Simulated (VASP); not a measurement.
# Mo (a cell with a defect) in VASP: single point with PBE

Aim: the single point of Mo (a cell with a defect) with PBE.

Program: VASP 6.6.1. These are calculated values, not measurements. Logs are shortened: lines on timing, memory, paths and dates and some standing lists are left out, and cuts for length are marked.

### 1 The cell of the first run

The cell holds a defect, 31 atoms: a = 8.940 Å, b = 8.940 Å, c = 8.940 Å, α = 60.00°, β = 60.00°, γ = 60.00°.

### 2 Single point, PBE (atoms taken out, then relaxed in part)

INCAR reads:

```
  PREC = Accurate
  ENCUT = 520
  EDIFF = 1E-7
  ISMEAR = 0
  SIGMA = 0.1
  LREAL = Auto
  LASPH = T
  NELM = 80
  ALGO = Normal
  ISIF = 2
  LWAVE = F
  LCHARG = F
  GGA = PE
  NBANDS = 238
  LUSENCCL = F
```

KPOINTS reads:

```
regular mesh
0
Gamma
  6 6 6
```

POSCAR reads:

```
Mo
1.0
    6.3212044168      0.0000000000     -6.3212044168
    6.3212044168     -6.3212044168      0.0000000000
    0.0000000000     -6.3212044168     -6.3212044168
Mo
31
Direct
    0.8750000000      0.3750000000      0.8750000000
    0.3750000000      0.8750000000      0.8750000000
    0.7505583255      0.7505583255      0.7505583255
    0.3750000000      0.3750000000      0.8750000000
    0.7505583255      0.2483250235      0.7505583255
    0.2483250235      0.7505583255      0.7505583255
    0.6250000000      0.6250000000      0.6250000000
    0.8750000000      0.8750000000      0.3750000000
    0.2504346289      0.2504346289      0.7486961133
    0.6273014082      0.1226985918      0.6273014082
    0.1226985918      0.6273014082      0.6273014082
    0.4995653711      0.4995653711      0.4995653711
    0.8750000000      0.3750000000      0.3750000000
    0.3750000000      0.8750000000      0.3750000000
    0.7505583255      0.7505583255      0.2483250235
    0.1226985918      0.1226985918      0.6273014082
    0.4995653711      0.0013038867      0.4995653711
    0.0013038867      0.4995653711      0.4995653711
    0.3750000000      0.3750000000      0.3750000000
    0.7486961133      0.2504346289      0.2504346289
    0.2504346289      0.7486961133      0.2504346289
    0.6273014082      0.6273014082      0.1226985918
   -0.0005583255      0.9994416745      0.5016749765
    0.2504346289      0.2504346289      0.2504346289
    0.6273014082      0.1226985918      0.1226985918
    0.1226985918      0.6273014082      0.1226985918
    0.4995653711      0.4995653711      0.0013038867
    0.1250000000      0.1250000000      0.1250000000
    0.5016749765     -0.0005583255     -0.0005583255
   -0.0005583255      0.5016749765     -0.0005583255
   -0.0005583255     -0.0005583255     -0.0005583255
```

Potentials or basis: VASP PAW PBE potentials, release 64 (Mo_sv).

Started as:

```sh
> cat potpaw_PBE.64/Mo_sv/POTCAR > POTCAR
> mpirun -np 1 vasp_std > vasp.out
```

OUTCAR:

```text
PREC = Accurate
   ENCUT = 520
   EDIFF = 1E-7
   ISMEAR = 0
   LREAL = Auto
   LASPH = T
   NELM = 80
   ISIF = 2
   GGA = PE

 ion  position               nearest neighbor table
   1  0.875  0.375  0.875-   9 2.74  18 2.74  20 2.74  27 2.74   5 2.74  30 2.74   3 2.74  31 2.74
                             7 3.16  28 3.16  11 3.16  16 3.16  22 3.16  25 3.16
   2  0.375  0.875  0.875-   9 2.74  17 2.74  21 2.74  27 2.74   6 2.74  29 2.74   3 2.74  31 2.74
                             7 3.16  28 3.16  10 3.16  16 3.16  22 3.16  26 3.16
   3  0.751  0.751  0.751-  11 2.72  22 2.72  10 2.72   1 2.74   2 2.74   8 2.74   7 2.75  23 3.15
                            29 3.15  30 3.15  27 3.17  17 3.17  18 3.17
   4  0.375  0.375  0.875-   9 2.74  27 2.74  24 2.74  12 2.74   5 2.74  30 2.74  29 2.74   6 2.74
                             7 3.16  28 3.16  10 3.16  11 3.16  25 3.16  26 3.16
   5  0.751  0.248  0.751-  16 2.72  25 2.72  10 2.72   1 2.74   4 2.74  13 2.74   7 2.75  31 3.15
                            29 3.15  23 3.15  18 3.17  27 3.17  12 3.17
   6  0.248  0.751  0.751-  16 2.72  26 2.72  11 2.72   2 2.74  14 2.74   4 2.74   7 2.75  31 3.15
                            30 3.15  23 3.15  17 3.17  27 3.17  12 3.17
   7  0.625  0.625  0.625-  17 2.75  18 2.75  27 2.75  12 2.75   6 2.75   5 2.75  15 2.75   3 2.75
                            13 3.16  14 3.16   2 3.16   1 3.16   8 3.16   4 3.16
   8  0.875  0.875  0.375-  17 2.74  18 2.74  20 2.74  21 2.74  15 2.74  23 2.74   3 2.74  31 2.74
                            28 3.16   7 3.16  25 3.16  26 3.16  10 3.16  11 3.16
   9  0.250  0.250  0.749-  19 2.73   4 2.74   1 2.74   2 2.74  28 2.75  10 2.75  11 2.75  16 2.75
[... 31 lines left out ...]
  25  0.627  0.123  0.123-  31 2.72   5 2.72  15 2.72  29 2.72  27 2.75  17 2.75  24 2.75  20 2.75
                            14 3.16   4 3.16   1 3.16   8 3.16  19 3.19
  26  0.123  0.627  0.123-  31 2.72  15 2.72   6 2.72  30 2.72  18 2.75  27 2.75  24 2.75  21 2.75
                            13 3.16   4 3.16   2 3.16   8 3.16  19 3.19
  27  0.500  0.500  0.001-  19 2.73   4 2.74   1 2.74   2 2.74   7 2.75  25 2.75  26 2.75  22 2.75
                            24 3.15  20 3.15  21 3.15   5 3.17   6 3.17   3 3.17
  28  0.125  0.125  0.125-   9 2.75  20 2.75  21 2.75  24 2.75  23 2.75  29 2.75  30 2.75  31 2.75
                             4 3.16   8 3.16   1 3.16  13 3.16  14 3.16   2 3.16
  29  0.502  0.999  0.999-  10 2.72  22 2.72  25 2.72   2 2.74  14 2.74   4 2.74  28 2.75   3 3.15
                            15 3.15   5 3.15  21 3.17   9 3.17  24 3.17
  30  0.999  0.502  0.999-  11 2.72  22 2.72  26 2.72   1 2.74   4 2.74  13 2.74  28 2.75   3 3.15
                            15 3.15   6 3.15  20 3.17   9 3.17  24 3.17
  31  0.999  0.999  0.999-  16 2.72  25 2.72  26 2.72   1 2.74   2 2.74   8 2.74  28 2.75   5 3.15
                            15 3.15   6 3.15   9 3.17  20 3.17  21 3.17

  LATTYP: Found a face centered cubic cell.
 ALAT       =    12.6424088336

  Lattice vectors:

 A1 = (   6.3212044168,   0.0000000000,  -6.3212044168)
 A2 = (   6.3212044168,  -6.3212044168,   0.0000000000)
 A3 = (   0.0000000000,  -6.3212044168,  -6.3212044168)

Analysis of symmetry for initial positions (statically):
=====================================================================
 Subroutine PRICEL returns:
 Original cell was already a primitive cell.

 Routine SETGRP: Setting up the symmetry group for a
 face centered cubic supercell.

 Subroutine GETGRP returns: Found 48 space group operations
 (whereof  6 operations were pure point group operations)
 out of a pool of 48 trial point group operations.

The static configuration has the point symmetry C_3v.
 The point group associated with its full space group is O_h .

Analysis of symmetry for dynamics (positions and initial velocities):
=====================================================================
 Subroutine PRICEL returns:
 Original cell was already a primitive cell.

 Routine SETGRP: Setting up the symmetry group for a
 face centered cubic supercell.

 Subroutine GETGRP returns: Found 48 space group operations
 (whereof  6 operations were pure point group operations)
 out of a pool of 48 trial point group operations.

The dynamic configuration has the point symmetry C_3v.
 The point group associated with its full space group is O_h .

 Subroutine INISYM returns: Found 48 space group operations
 (whereof  6 operations are pure point group operations),
 and found     1 'primitive' translations

----------------------------------------------------------------------------------------

                                     Primitive cell

  volume of cell :     505.1606
[... 87 lines left out ...]
     0.013183142  0.013183142 -0.013183142     0.166666667  0.000000000  0.000000000
     0.013183142 -0.013183142  0.013183142     0.000000000  0.166666667  0.000000000
    -0.013183142 -0.013183142 -0.013183142     0.000000000  0.000000000  0.166666667

  Length of vectors
     0.022833871  0.022833871  0.022833871

  Shift w.r.t. Gamma in fractional coordinates (k-lattice)
     0.000000000  0.000000000  0.000000000

 Subroutine IBZKPT returns following result:
 ===========================================

 Found     16 irreducible k-points:

 Following reciprocal coordinates:
            Coordinates               Weight
  0.000000  0.000000  0.000000      1.000000
  0.166667  0.000000  0.000000      8.000000
  0.333333  0.000000  0.000000      8.000000
  0.500000  0.000000  0.000000      4.000000
  0.166667  0.166667  0.000000      6.000000
  0.333333  0.166667  0.000000     24.000000
[... 8 lines left out ...]
 -0.333333  0.333333  0.166667     24.000000
 -0.333333  0.500000  0.166667     12.000000
   k-points           NKPTS =     16   k-points in BZ     NKDIM =     16   number of bands    NBANDS=    238
   number of dos      NEDOS =    301   number of ions     NIONS =     31
   total plane-waves  NPLWV = 343000
   dimension x,y,z NGX =    70 NGY =   70 NGZ =   70
   dimension x,y,z NGXF=   140 NGYF=  140 NGZF=  140
   ions per type =              31
   NGX,Y,Z   is equivalent  to a cutoff of  13.02, 13.02, 13.02 a.u.
   NGXF,Y,Z  is equivalent  to a cutoff of  26.04, 26.04, 26.04 a.u.
 SYSTEM =  unknown system
   PREC   = accura    normal or accurate (medium, high low for compatibility)
   ISTART =      0    job   : 0-new  1-cont  2-samecut
   ICHARG =      2    charge: 1-file 2-atom 10-const
   ISPIN  =      1    spin polarized calculation?
   LNONCOLLINEAR =      F non collinear calculations
   LSORBIT =      F    spin-orbit coupling
   LASPH  =      T    aspherical Exc in radial PAW
   ENCUT  =  520.0 eV  38.22 Ry    6.18 a.u.  16.62 16.62 16.62*2*pi/ulx,y,z
   NELM   =     80;   NELMIN=  2; NELMDL= -5     # of ELM steps
   EDIFF  = 0.1E-06   stopping-criterion for ELM
   LREAL  =      T    real-space projection
   EDIFFG = 0.1E-05   stopping-criterion for IOM
   NSW    =      0    number of steps for IOM
   IBRION =     -1    ionic relax: 0-MD 1-quasi-New 2-CG
   NFREE  =      0    steps in history (QN), initial steepest desc. (CG)
   ISIF   =      2    stress and relaxation
   ISYM   =      2    0-nonsym 1-usesym 2-fastsym
   POTIM  = 0.5000    time-step for ionic-motion
   TEBEG  =    0.0;   TEEND  =   0.0 temperature during run
   PSTRESS=    0.0 pullay stress
   NELECT =     434.0000    total number of electrons
   NUPDOWN=      -1.0000    fix difference up-down
   EMIN   =  10.00;   EMAX   =-10.00  energy-range for DOS
   EFERMI =   0.00;   METHOD = LEGACY
   ISMEAR =     0;   SIGMA  =   0.10  broadening in eV -4-tet -1-fermi 0-gaus
   EFERMI_NEDOS =   21; number of points for ismear=-14 and -15
   IALGO  =     38    algorithm
   IMIX   =      4    mixing-type and parameters
     AMIX     =   0.40;   BMIX     =  1.00
     AMIX_MAG =   1.60;   BMIX_MAG =  1.00
  volume/ion in A,a.u.               =      16.30       109.97
  Fermi-wavevector in a.u.,A,eV,Ry     =   1.556306  2.940991 32.954500  2.422087
  Thomas-Fermi vector in A             =   2.660121
   LORBIT       =      0    0 simple, 1 ext, 2 COOP (PROOUT), +10 PAW based schemes
   GGA     = PE    functional components
   LHFCALC =     F    Hartree Fock is set to
   AEXX    =    0.0000 exact exchange contribution
   IVDW    =     0    specifies the selected vdW correction
   LEPSILON=     F    determine dielectric tensor
   LRPA    =     F    only Hartree local field effects (RPA)
 non-spin polarized calculation
 Gauss-broadening in eV      SIGMA  =   0.10
  energy-cutoff  :      520.00
  volume of cell :      505.16
 maximum number of plane-waves:     13655
 NGX is ok and might be reduce to    70

 number of electron     433.9999985 magnetization

 Free energy of the ion-electron system (eV)
  ---------------------------------------------------
  ext. energy  EPLUGINS =         0.00000000
  ---------------------------------------------------
  free energy    TOTEN  =      -336.17307399 eV

  energy without entropy =     -336.05991200  energy(sigma->0) =     -336.11649300

 E-fermi :  11.8273     XC(G=0): -13.1159

 val. band max:       11.8221085410   @ k =   0.5000   0.1667   0.0000
 cond. band min:      11.8447249238   @ k =   0.5000   0.5000   0.0000
 fundamental gap:      0.0226163828
 Fermi energy:        11.8273245059

 k-point     1 :       0.0000    0.0000    0.0000
  band No.  band energies     occupation
      1     -49.3835      2.00000
      2     -49.2416      2.00000
      3     -49.2416      2.00000
      4     -49.2416      2.00000
      5     -49.2377      2.00000
      6     -49.2277      2.00000
[... 3701 lines left out ...]
    228      12.6243      0.00000
    229      12.6909      0.00000
 [bands above 229 left out]

------------------------ aborting loop because EDIFF is reached ----------------------------------------

  FORCE on cell =-STRESS in cart. coord.  units (eV):
  Direction    XX          YY          ZZ          XY          YZ          ZX
  --------------------------------------------------------------------------------------
  -------------------------------------------------------------------------------------
  Total       -7.5313155     -7.5313155     -7.5313155      0.0000000     -0.0000000      0.0000000
  in kB      -23.8864672    -23.8864672    -23.8864672      0.0000000     -0.0000000      0.0000000
  external PRESSURE =     -23.8864672 kB  Pullay stress =       0.0000000 kB

 VOLUME and BASIS-vectors are now :
 -----------------------------------------------------------------------------
  energy-cutoff  :      520.00
  volume of cell :      505.16
      direct lattice vectors                 reciprocal lattice vectors
     6.321204417  0.000000000 -6.321204417     0.079098850  0.079098850 -0.079098850
     6.321204417 -6.321204417  0.000000000     0.079098850 -0.079098850  0.079098850
     0.000000000 -6.321204417 -6.321204417    -0.079098850 -0.079098850 -0.079098850

 POSITION                                       TOTAL-FORCE (eV/Angst)
 -----------------------------------------------------------------------------------
      7.90151     -7.90151    -11.06211        -0.000000     -0.000000     -0.000000
      7.90151    -11.06211     -7.90151        -0.000000     -0.000000     -0.000000
      9.48887     -9.48887     -9.48887         0.021404     -0.021404     -0.021404
      4.74090     -7.90151     -7.90151        -0.000000     -0.000000     -0.000000
      6.31415     -6.31415     -9.48887        -0.021404      0.021404     -0.021404
      6.31415     -9.48887     -6.31415        -0.021404     -0.021404      0.021404
[... 23 lines left out ...]
      9.48887     -9.48887    -12.63535         0.021404     -0.021404      0.021404
     12.63535    -12.63535    -12.63535        -0.021404      0.021404      0.021404
 -----------------------------------------------------------------------------------
    total drift:                               -0.000000      0.000000      0.000000

  FREE ENERGIE OF THE ION-ELECTRON SYSTEM (eV)
  ---------------------------------------------------
  free  energy   TOTEN  =      -336.1730739874 eV

  energy  without entropy=     -336.0599120033  energy(sigma->0) =     -336.11649300
```

Run time: 7.9 min. Hardware: 1 × NVIDIA H100 80GB with 1 thread of AMD EPYC 7R13 (Zen 3), shared host; peak memory 2.3 GiB.

What came out:

| Property | Result |
| --- | --- |
| Free energy | -336.1731 eV |
| Pressure | -2.4 GPa |
| Largest force | 0.037 eV/Å |
| Band gap on the k mesh | zero (bands 217 and 218 overlap by 0.36 eV) |

Forces on the atoms (eV/Å):
```
Mo   0.000  0.000  0.000
Mo   0.000  0.000  0.000
Mo   0.021 -0.021 -0.021
Mo   0.000  0.000  0.000
Mo  -0.021  0.021 -0.021
Mo  -0.021 -0.021  0.021
Mo   0.000  0.000  0.000
Mo   0.000  0.000  0.000
Mo  -0.004 -0.004 -0.004
Mo   0.000  0.000 -0.012
Mo   0.000 -0.012  0.000
Mo   0.004 -0.004 -0.004
Mo   0.000  0.000  0.000
Mo   0.000  0.000  0.000
Mo   0.021  0.021  0.021
Mo  -0.012  0.000  0.000
Mo  -0.004  0.004 -0.004
Mo  -0.004 -0.004  0.004
Mo   0.000  0.000  0.000
Mo   0.004  0.004 -0.004
Mo   0.004 -0.004  0.004
Mo   0.012  0.000  0.000
Mo  -0.021 -0.021 -0.021
Mo  -0.004  0.004  0.004
Mo   0.000  0.012  0.000
Mo   0.000  0.000  0.012
Mo   0.004  0.004  0.004
Mo   0.000  0.000  0.000
Mo   0.021  0.021 -0.021
Mo   0.021 -0.021  0.021
Mo  -0.021  0.021  0.021
```

Levels at points of the mesh, in eV from the Fermi level:
```csv
k point,band 215,band 216,band 217,band 218,band 219,band 220
"(0.00, 0.00, 0.00)",-0.45,-0.45,-0.45,0.37,0.37,0.37
"(0.50, 0.00, 0.00)",-0.35,-0.32,-0.22,-0.22,-0.05,0.23
"(0.50, 0.50, 0.00)",-0.46,-0.35,-0.35,0.02,0.09,0.09
```

Caveat: the cell differs from its parent crystal (atoms taken out, then relaxed in part).

The gap in the log of VASP goes by the Fermi energy; the results here count the filled bands.